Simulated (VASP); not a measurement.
A run of VASP 6.6.1 is set up as follows.

The input INCAR:

```
PREC = Accurate
ENCUT = 500
EDIFF = 1E-6
ISMEAR = 0
SIGMA = 0.15
LREAL = False
LASPH = True
NELM = 120
ALGO = Normal
ISIF = 2
LWAVE = False
LCHARG = False
GGA = PE
NBANDS = 36
GGA_COMPAT = False
LUSENCCL = False
```

Contents of KPOINTS:

```
Automatic mesh
0
Gamma
  13 9 5
```

POSCAR

```
K
1.0
    0.2276712823     -4.6471577322     -0.6543226467
    0.9958545339      1.0039531477     -6.5386572807
   16.9375306010     -0.5976419641      2.3755334186
K
6
Direct
    0.2802433118      0.2521612067      0.6182591349
    0.2532864111      0.2501426725      0.0686941090
    0.2667648615      0.2511519396      0.3434766220
    0.7871516358      0.7528853307      0.7557083864
    0.7601947350      0.7508667965      0.2061433605
    0.7736731854      0.7518760636      0.4809258735
```

Potentials or basis: VASP PAW PBE potentials, release 64 (K_sv).

Run with:

```console
$ cat potpaw_PBE.64/K_sv/POTCAR > POTCAR
$ mpirun -np 1 vasp_std > vasp.out
```

(1) Estimate the pressure.

(2) Predict the largest force.

Results:

(1) -0.1 GPa.

(2) 0.076 eV/Å.

Caveat: the cell differs from its parent crystal (the distance across one plane changed).

The PBE single point behind this (6 atoms in its input) took 17 min on one NVIDIA H100 GPU, with one MPI rank of AMD EPYC 7R13 (Zen 3). The host and GPU were shared with other jobs.
